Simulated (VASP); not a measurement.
Wanted: the native input for a VASP 6.6.1 run.

```yaml
Task: single point
Functional: LDA
Potentials_or_basis: VASP PAW LDA potentials, release 64 (Sb, Bi_d)
Cutoff: 500 eV
k_mesh: 9 × 9 × 9
Occupations: gaussian, width 0.03 eV
Spin: no spin polarisation
Dipole_correction: no
Further_INCAR_settings: ALGO = Normal; EDIFF = 1e-06; NBANDS = 17
```

The structure of BiSb lies in POSCAR:

```
BiSb
1.0
    2.2618146924      1.3058593215      3.5480333142
   -2.2618146924      1.3058593215      3.5480333142
    0.0000000000     -2.6117186430      3.5480333142
Sb Bi
1 1
Direct
    0.7413087702      0.7413087702      0.7413087702
    0.2364726165      0.2364726165      0.2364726165
```

This cell differs from its parent crystal: atoms shifted along a free coordinate, c/a of the conventional cell at fixed volume 2.3530.

These files were run (other wordings do the same):

INCAR

```
SYSTEM = BiSb
PREC = Accurate
ENCUT = 500
EDIFF = 1E-6
ISMEAR = 0
SIGMA = 0.03
LREAL = .False.
LASPH = .True.
NELM = 120
ALGO = Normal
ISIF = 2
LWAVE = .False.
LCHARG = .False.
GGA = CA
NBANDS = 17
GGA_COMPAT = .False.
```

KPOINTS

```
regular mesh
0
Gamma
  9 9 9
  0 0 0
```

Potentials or basis: VASP PAW LDA potentials, release 64 (Sb, Bi_d).

Run with:

```sh
$ cat potpaw_LDA.64/Sb/POTCAR potpaw_LDA.64/Bi_d/POTCAR > POTCAR
$ mpirun -np 1 vasp_std > vasp.out
```

Results of the run:

The pressure is -1.6 GPa and the largest force is 0.121 eV/Å. The band gap on the k mesh is zero (bands 10 and 11 overlap by 0.25 eV).

Caveat: spin-orbit coupling is left out, which moves the levels of the heavy elements.

Run time: 27 s on 1 thread of Intel Xeon 8481C, on a shared host, peak memory 0.22 GiB.
